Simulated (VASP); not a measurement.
# Fe (Im-3m) in VASP: single point with r2SCAN

Aim: the single point of Fe with r2SCAN.

All numbers are computed with VASP 6.6.1; they aren't measurements. Logs are shortened: lines on timing, memory, paths and dates and some standing lists are left out, and cuts for length are marked.

## 1. The cell of the first run

Symmetry: Im-3m, No. 229, cubic system. Conventional cell: a = 2.886 Å, b = 2.886 Å, c = 2.886 Å, α = 90.00°, β = 90.00°, γ = 90.00°. Within 3.3 Å of Fe (site symmetry m-3m) lie 14 Fe at 2.50 to 2.89 Å.

## 2. Single point, r2SCAN, collinear spin, ferromagnetic start

Input file POSCAR:

```
Fe
1.0
   -1.4430000000      1.4430000000      1.4430000000
    1.4430000000     -1.4430000000      1.4430000000
    1.4430000000      1.4430000000     -1.4430000000
Fe
1
Direct
    0.0000000000      0.0000000000      0.0000000000
```

Input file INCAR.step1:

```
SYSTEM = Fe
PREC = Accurate ; ENCUT = 660
ISMEAR = 0 ; SIGMA = 0.1
LREAL = .FALSE. ; LASPH = .TRUE.
NELM = 200 ; ISPIN = 2
MAGMOM = 4 ; LMAXMIX = 4
NBANDS = 14 ; GGA = PE
ALGO = Normal ; EDIFF = 1E-5
LWAVE = .TRUE. ; LCHARG = .FALSE.
GGA_COMPAT = .FALSE.
```

Input file INCAR.step2:

```
SYSTEM = Fe
PREC = Accurate ; ENCUT = 660
EDIFF = 1E-6 ; ISMEAR = 0
SIGMA = 0.1 ; LREAL = .FALSE.
LASPH = .TRUE. ; NELM = 200
ALGO = Normal ; ISIF = 2
LWAVE = .FALSE. ; LCHARG = .FALSE.
ISPIN = 2 ; MAGMOM = 4
LORBIT = 11 ; LMAXMIX = 4
METAGGA = R2SCAN ; LMIXTAU = .TRUE.
NBANDS = 14 ; ISTART = 1
GGA_COMPAT = .FALSE.
```

Input file KPOINTS:

```
regular mesh
0
G
  8 8 8
  0 0 0
```

Potentials or basis: VASP PAW PBE potentials, release 64 (Fe).

Launch:

```bash
$ cat potpaw_PBE.64/Fe/POTCAR > POTCAR
$ cp INCAR.step1 INCAR
$ mpirun -np 1 vasp_std > vasp.out
$ cp INCAR.step2 INCAR
$ mpirun -np 1 vasp_std > vasp.out
```

OUTCAR:

```text
SYSTEM = Fe
   PREC = Accurate
   ENCUT = 660
   EDIFF = 1E-6
   ISMEAR = 0
   LREAL = .FALSE.
   LASPH = .TRUE.
   NELM = 200
   ISIF = 2
   ISPIN = 2
   LORBIT = 11
   METAGGA = R2SCAN
   ISTART = 1

 ion  position               nearest neighbor table
   1  0.000  0.000  0.000-

  LATTYP: Found a body centered cubic cell.
 ALAT       =     2.8860000000

  Lattice vectors:

 A1 = (  -1.4430000000,   1.4430000000,   1.4430000000)
 A2 = (   1.4430000000,  -1.4430000000,   1.4430000000)
 A3 = (   1.4430000000,   1.4430000000,  -1.4430000000)

Analysis of symmetry for initial positions (statically):
=====================================================================
 Subroutine PRICEL returns:
 Original cell was already a primitive cell.

 Routine SETGRP: Setting up the symmetry group for a
 body centered cubic supercell.

 Subroutine GETGRP returns: Found 48 space group operations
 (whereof 48 operations were pure point group operations)
 out of a pool of 48 trial point group operations.

The static configuration has the point symmetry O_h .

Analysis of symmetry for dynamics (positions and initial velocities):
=====================================================================
 Subroutine PRICEL returns:
 Original cell was already a primitive cell.

 Routine SETGRP: Setting up the symmetry group for a
 body centered cubic supercell.

 Subroutine GETGRP returns: Found 48 space group operations
 (whereof 48 operations were pure point group operations)
 out of a pool of 48 trial point group operations.

The dynamic configuration has the point symmetry O_h .

Analysis of structural, dynamic, and magnetic symmetry:
=====================================================================
 Subroutine PRICEL returns:
 Original cell was already a primitive cell.

 Routine SETGRP: Setting up the symmetry group for a
 body centered cubic supercell.

 Subroutine GETGRP returns: Found 48 space group operations
 (whereof 48 operations were pure point group operations)
 out of a pool of 48 trial point group operations.

The overall configuration has the point symmetry O_h .

 Subroutine INISYM returns: Found 48 space group operations
 (whereof 48 operations are pure point group operations),
 and found     1 'primitive' translations

----------------------------------------------------------------------------------------

                                     Primitive cell

  volume of cell :      12.0187

  direct lattice vectors                    reciprocal lattice vectors
    -1.443000000  1.443000000  1.443000000     0.000000000  0.346500347  0.346500347
     1.443000000 -1.443000000  1.443000000     0.346500347  0.000000000  0.346500347
     1.443000000  1.443000000 -1.443000000     0.346500347  0.346500347  0.000000000

  length of vectors
     2.499349315  2.499349315  2.499349315     0.490025489  0.490025489  0.490025489

  position of ions in fractional coordinates (direct lattice)
     0.000000000  0.000000000  0.000000000

  ion indices of the primitive-cell ions
   primitive index   ion index
                 1           1

----------------------------------------------------------------------------------------

 KPOINTS: regular mesh

Automatic generation of k-mesh.
 Grid dimensions read from file:
 generate k-points for:    8    8    8

 Generating k-lattice:

  Cartesian coordinates                     Fractional coordinates (reciprocal lattice)
     0.000000000  0.043312543  0.043312543     0.125000000  0.000000000  0.000000000
     0.043312543  0.000000000  0.043312543     0.000000000  0.125000000  0.000000000
     0.043312543  0.043312543  0.000000000     0.000000000  0.000000000  0.125000000

  Length of vectors
     0.061253186  0.061253186  0.061253186

  Shift w.r.t. Gamma in fractional coordinates (k-lattice)
     0.000000000  0.000000000  0.000000000

 Subroutine IBZKPT returns following result:
 ===========================================

 Found     29 irreducible k-points:

 Following reciprocal coordinates:
            Coordinates               Weight
  0.000000  0.000000  0.000000      1.000000
  0.125000  0.000000  0.000000     12.000000
  0.250000  0.000000  0.000000     12.000000
  0.375000  0.000000  0.000000     12.000000
  0.500000  0.000000  0.000000      6.000000
  0.125000  0.125000  0.000000     24.000000
[... 16 lines left out ...]
 -0.250000  0.250000  0.250000      6.000000
 -0.375000  0.375000  0.250000     24.000000
 [... further k-points ...]
   k-points           NKPTS =     29   k-points in BZ     NKDIM =     29   number of bands    NBANDS=     14
   number of dos      NEDOS =    301   number of ions     NIONS =      1
   total plane-waves  NPLWV =  13824
   dimension x,y,z NGX =    24 NGY =   24 NGZ =   24
   dimension x,y,z NGXF=    48 NGYF=   48 NGZF=   48
   ions per type =               1
   NGX,Y,Z   is equivalent  to a cutoff of  15.96, 15.96, 15.96 a.u.
   NGXF,Y,Z  is equivalent  to a cutoff of  31.93, 31.93, 31.93 a.u.
 SYSTEM =  Fe
   PREC   = accura    normal or accurate (medium, high low for compatibility)
   ISTART =      1    job   : 0-new  1-cont  2-samecut
   ICHARG =      0    charge: 1-file 2-atom 10-const
   ISPIN  =      2    spin polarized calculation?
   LNONCOLLINEAR =      F non collinear calculations
   LSORBIT =      F    spin-orbit coupling
   LASPH  =      T    aspherical Exc in radial PAW
   ENCUT  =  660.0 eV  48.51 Ry    6.96 a.u.   5.24  5.24  5.24*2*pi/ulx,y,z
   NELM   =    200;   NELMIN=  2; NELMDL=  0     # of ELM steps
   EDIFF  = 0.1E-05   stopping-criterion for ELM
   LREAL  =      F    real-space projection
   EDIFFG = 0.1E-04   stopping-criterion for IOM
   NSW    =      0    number of steps for IOM
   IBRION =     -1    ionic relax: 0-MD 1-quasi-New 2-CG
   NFREE  =      0    steps in history (QN), initial steepest desc. (CG)
   ISIF   =      2    stress and relaxation
   ISYM   =      2    0-nonsym 1-usesym 2-fastsym
   POTIM  = 0.5000    time-step for ionic-motion
   TEBEG  =    0.0;   TEEND  =   0.0 temperature during run
   PSTRESS=    0.0 pullay stress
   NELECT =       8.0000    total number of electrons
   NUPDOWN=      -1.0000    fix difference up-down
   EMIN   =  10.00;   EMAX   =-10.00  energy-range for DOS
   EFERMI =   0.00;   METHOD = LEGACY
   ISMEAR =     0;   SIGMA  =   0.10  broadening in eV -4-tet -1-fermi 0-gaus
   EFERMI_NEDOS =   21; number of points for ismear=-14 and -15
   IALGO  =     38    algorithm
   IMIX   =      4    mixing-type and parameters
     AMIX     =   0.40;   BMIX     =  1.00
     AMIX_MAG =   1.60;   BMIX_MAG =  1.00
  volume/ion in A,a.u.               =      12.02        81.11
  Fermi-wavevector in a.u.,A,eV,Ry     =   1.429394  2.701162 27.798962  2.043166
  Thomas-Fermi vector in A             =   2.549352
   LORBIT       =     11    0 simple, 1 ext, 2 COOP (PROOUT), +10 PAW based schemes
   METAGGA = R2SCAN    functional components
   LHFCALC =     F    Hartree Fock is set to
   AEXX    =    0.0000 exact exchange contribution
   IVDW    =     0    specifies the selected vdW correction
   LEPSILON=     F    determine dielectric tensor
   LRPA    =     F    only Hartree local field effects (RPA)
 spin polarized calculation
 Gauss-broadening in eV      SIGMA  =   0.10
  energy-cutoff  :      660.00
  volume of cell :       12.02
 maximum number of plane-waves:       476
 NGX is ok and might be reduce to    24

 number of electron       7.9999998 magnetization       2.7729682

 Free energy of the ion-electron system (eV)
  ---------------------------------------------------
  ext. energy  EPLUGINS =         0.00000000
  ---------------------------------------------------
  free energy    TOTEN  =       -14.36107091 eV

  energy without entropy =      -14.35404490  energy(sigma->0) =      -14.35755791

 E-fermi :   5.3109     XC(G=0): -13.8875

 val. band max:        5.3040057418   @ k =   0.5000   0.0000   0.0000
 cond. band min:       5.3535909065   @ k =  -0.2500   0.2500   0.1250
 fundamental gap:      0.0495851647
 Fermi energy:         5.3108938995

 spin component 1

 k-point     1 :       0.0000    0.0000    0.0000
  band No.  band energies     occupation
      1      -3.1346      1.00000
      2       2.1706      1.00000
      3       2.1706      1.00000
      4       2.1706      1.00000
      5       3.3429      1.00000
      6       3.3429      1.00000
      7      30.6730      0.00000
      8      30.6730      0.00000
      9      30.6730      0.00000
     10      35.3917      0.00000
     11      35.3917      0.00000
     12      36.9202      0.00000
     13      36.9202      0.00000
     14      36.9202      0.00000

 k-point     2 :       0.1250    0.0000    0.0000
  band No.  band energies     occupation
      1      -2.5087      1.00000
      2       2.0235      1.00000
      3       2.1592      1.00000
      4       2.4832      1.00000
      5       3.2212      1.00000
      6       3.3551      1.00000
      7      26.8454      0.00000
      8      29.4348      0.00000
      9      30.0111      0.00000
     10      32.7531      0.00000
     11      33.7921      0.00000
     12      34.4238      0.00000
     13      37.3870      0.00000
     14      38.8196      0.00000
[... 343 lines left out ...]
      1       0.4631      1.00000
      2       1.6886      1.00000
      3       2.6174      1.00000
      4       2.6174      1.00000
      5       3.2529      1.00000
      6       4.7698      1.00000
      7      21.9405      0.00000
      8      21.9405      0.00000
      9      22.6780      0.00000
     10      25.0697      0.00000
     11      38.9234      0.00000
     12      39.1434      0.00000
     13      39.1434      0.00000
     14      40.8960      0.00000

 k-point    24 :      -0.3750    0.3750    0.2500
  band No.  band energies     occupation
      1       0.7682      1.00000
      2       1.1462      1.00000
      3       2.6299      1.00000
      4       3.0303      1.00000
      5       4.0379      1.00000
      6       7.1079      0.00000
      7      16.6650      0.00000
      8      19.6412      0.00000
      9      22.5136      0.00000
     10      26.0005      0.00000
     11      35.4923      0.00000
     12      37.4978      0.00000
     13      40.5071      0.00000
     14      45.3372      0.00000

 [... further k-points ...]

 spin component 2

 k-point     1 :       0.0000    0.0000    0.0000
  band No.  band energies     occupation
      1      -3.6830      1.00000
      2       5.7512      0.00000
      3       5.7512      0.00000
      4       5.7513      0.00000
      5       7.8718      0.00000
      6       7.8718      0.00000
      7      30.3730      0.00000
      8      30.3730      0.00000
      9      30.3730      0.00000
     10      36.0306      0.00000
     11      36.0306      0.00000
     12      38.7908      0.00000
     13      38.7908      0.00000
     14      38.7908      0.00000

 k-point     2 :       0.1250    0.0000    0.0000
  band No.  band energies     occupation
      1      -3.0291      1.00000
      2       5.5325      0.00086
      3       5.6686      0.00000
      4       6.1162      0.00000
      5       7.6633      0.00000
      6       7.8889      0.00000
      7      27.2272      0.00000
      8      29.4237      0.00000
      9      30.1186      0.00000
     10      34.8119      0.00000
     11      35.3216      0.00000
     12      35.5952      0.00000
     13      38.2954      0.00000
     14      40.3937      0.00000
[... 343 lines left out ...]
      1       0.7757      1.00000
      2       5.2290      0.87648
      3       6.0275      0.00000
      4       6.0275      0.00000
      5       7.0525      0.00000
      6       8.6588      0.00000
      7      23.1853      0.00000
      8      23.1853      0.00000
      9      23.3673      0.00000
     10      26.0447      0.00000
     11      40.3627      0.00000
     12      40.3627      0.00000
     13      40.5758      0.00000
     14      42.7557      0.00000

 k-point    24 :      -0.3750    0.3750    0.2500
  band No.  band energies     occupation
      1       2.3635      1.00000
      2       4.1679      1.00000
      3       6.0452      0.00000
      4       6.6059      0.00000
      5       7.9812      0.00000
      6       9.6266      0.00000
      7      18.0000      0.00000
      8      20.7784      0.00000
      9      23.3997      0.00000
     10      26.9523      0.00000
     11      37.3362      0.00000
     12      38.9307      0.00000
     13      41.9704      0.00000
     14      46.9405      0.00000

 [... further k-points ...]

------------------------ aborting loop because EDIFF is reached ----------------------------------------

  FORCE on cell =-STRESS in cart. coord.  units (eV):
  Direction    XX          YY          ZZ          XY          YZ          ZX
  --------------------------------------------------------------------------------------
  -------------------------------------------------------------------------------------
  Total       -0.0813559     -0.0813559     -0.0813559     -0.0000000     -0.0000000      0.0000000
  in kB      -10.8452731    -10.8452731    -10.8452731     -0.0000000     -0.0000000      0.0000000
  external PRESSURE =     -10.8452731 kB  Pullay stress =       0.0000000 kB

 VOLUME and BASIS-vectors are now :
 -----------------------------------------------------------------------------
  energy-cutoff  :      660.00
  volume of cell :       12.02
      direct lattice vectors                 reciprocal lattice vectors
    -1.443000000  1.443000000  1.443000000     0.000000000  0.346500347  0.346500347
     1.443000000 -1.443000000  1.443000000     0.346500347  0.000000000  0.346500347
     1.443000000  1.443000000 -1.443000000     0.346500347  0.346500347  0.000000000

 POSITION                                       TOTAL-FORCE (eV/Angst)
 -----------------------------------------------------------------------------------
      0.00000      0.00000      0.00000         0.000000     -0.000000      0.000000
 -----------------------------------------------------------------------------------
    total drift:                                0.000000      0.000000      0.000000

  FREE ENERGIE OF THE ION-ELECTRON SYSTEM (eV)
  ---------------------------------------------------
  free  energy   TOTEN  =       -14.3610709114 eV

  energy  without entropy=      -14.3540449033  energy(sigma->0) =      -14.35755791

 total charge

# of ion       s       p       d       tot
------------------------------------------
    1        0.478   0.538   6.143   7.158

 magnetization (x)

# of ion       s       p       d       tot
------------------------------------------
    1       -0.004  -0.103   2.945   2.838
```

Wall time 63 s (1 thread of Intel Xeon 8481C, shared host); peak memory 0.16 GiB.

What came out:

```yaml
Free_energy: -14.3611 eV
Pressure: -1.1 GPa
Net_moment: 2.77 μB per cell
Site_moments: Fe +2.84 μB
Valence_electrons_inside_the_program's_atomic_spheres: Fe 7.16
```

Levels at points of the mesh, in eV from the Fermi level:
Spin up:
```csv
k point,band 2,band 3,band 4,band 5,band 6,band 7,band 8,band 9
"(0.00, 0.00, 0.00)",-3.14,-3.14,-3.14,-1.97,-1.97,25.36,25.36,25.36
"(0.50, 0.00, 0.00)",-4.09,-1.93,-1.82,-0.70,0.50,6.61,18.54,19.81
"(0.50, 0.50, 0.50)",-5.28,-0.94,-0.94,-0.94,9.72,9.72,9.72,15.22
```
Spin down:
```tsv
k point	band 1	band 2	band 3	band 4	band 5	band 6
(0.00, 0.00, 0.00)	-8.99	0.44	0.44	0.44	2.56	2.56
(0.50, 0.00, 0.00)	-3.38	-0.94	-0.01	2.40	2.84	3.40
(0.50, 0.50, 0.50)	-2.54	-2.54	3.10	3.10	3.10	10.17
```

Caveat: the k points lie up to 0.38 Å⁻¹ apart; the PAW data sets were made with another functional, which shifts forces and pressure a little.
